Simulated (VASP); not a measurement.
Runs of VASP 6.6.1 on BaTiO3. The structure is that of space group Pm-3m (No. 221), or close to it. The cells are those of the table. 

| cell | gap on the mesh (eV) | pressure (GPa) |
| --- | --- | --- |
| a = 3.813 Å, 5 atoms | 1.87 | 26.2 |
| a = 4.012 Å, 5 atoms | 1.65 | -8.3 |
| a = 4.049 Å, 5 atoms | (b) | -12.5 |
| a = 3.895 Å, 5 atoms | (c) | (a) |

Alike in all rows: task single point; level LDA; potentials or basis VASP PAW LDA potentials, release 64 (Ba_sv, Ti_sv, O_h); no spin polarisation; k mesh 8 × 8 × 8; cutoff (eV) 1340; smearing gaussian 0.02 eV.

Task: Estimate the missing entries.

Result: (a) 9.0; (b) 1.60; (c) 1.81.

Caveats: spin-orbit coupling is left out, which moves the levels of the heavy elements; the cell stands under pressure (at least some runs); the cell stands under tension (at least some runs).

A k mesh can miss the band edges, and the runs leave out spin-orbit coupling on Ba.

Run times: 4 timed runs behind this (LDA single point; inputs of 5 atoms) took 3.4 to 12 min of wall time each, on one MPI rank of various AMD EPYC and Intel Xeon processors. Launch command: `mpirun -np 1 vasp_std > vasp.out`. The hosts were shared with other jobs.
